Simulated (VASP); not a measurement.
A run of VASP 6.6.1:

INCAR

```
SYSTEM = Ti4Al12H
  PREC = Accurate
  ENCUT = 520
  EDIFF = 1E-7
  ISMEAR = 0
  SIGMA = 0.1
  LREAL = Auto
  LASPH = .True.
  NELM = 100
  ALGO = Fast
  ISIF = 2
  LWAVE = .False.
  LCHARG = .True.
  GGA = PE
  LELF = .True.
  LVHAR = .True.
  NBANDS = 56
```

File KPOINTS:

```
Automatic mesh
0
Gamma
  4 4 4
  0.5 0.5 0.5
```

Contents of POSCAR:

```
Ti4Al12H
1.0
   -3.9797267063      3.9797267063      3.9797267063
    3.9797267063     -3.9797267063      3.9797267063
    3.9797267063      3.9797267063     -3.9797267063
Ti Al H
4 12 1
Direct
    0.4881024863      0.4902214760     -0.0000090458
    0.0097904964      0.0119103656     -0.0000089202
    0.0001348083      0.4998927431      0.4999958909
    0.5001245429     -0.0001177217      0.4999955140
    0.2499842510      0.2500417927      0.4999830759
    0.7499924543      0.7500498703      0.5000010420
    0.7488809458      0.2508248866     -0.0000037691
    0.2492054287      0.7511685401     -0.0000037691
    0.2515798380      0.5134299792      0.2649779942
    0.7487502836     -0.0037742541      0.2449311402
    0.7489363517      0.5041800978      0.7530698013
    0.2505081564     -0.0086047366      0.7418691578
    0.5086360570      0.2495281896      0.2581299109
   -0.0041378469      0.7511006963      0.2469162012
   -0.0134203939      0.2484550003      0.7350028572
    0.5038148717      0.7512857592      0.7550557417
    0.2301165551      0.2698356142     -0.0000648286
```

Potentials or basis: VASP PAW PBE potentials, release 64 (Ti_sv, Al, H).

Command:

```bash
$ cat potpaw_PBE.64/Ti_sv/POTCAR potpaw_PBE.64/Al/POTCAR potpaw_PBE.64/H/POTCAR > POTCAR
$ mpirun -np 1 vasp_std > vasp.out
```

Hardware: 1 thread of Oxide Virtual Turin-like Processor, on a shared host.

Question: How long does it take, and how much memory?

Answer: It took 63 min on 1 thread of Oxide Virtual Turin-like Processor, with other jobs on the host, peak memory 0.54 GiB. Counts: scf iterations 60, k points 32.
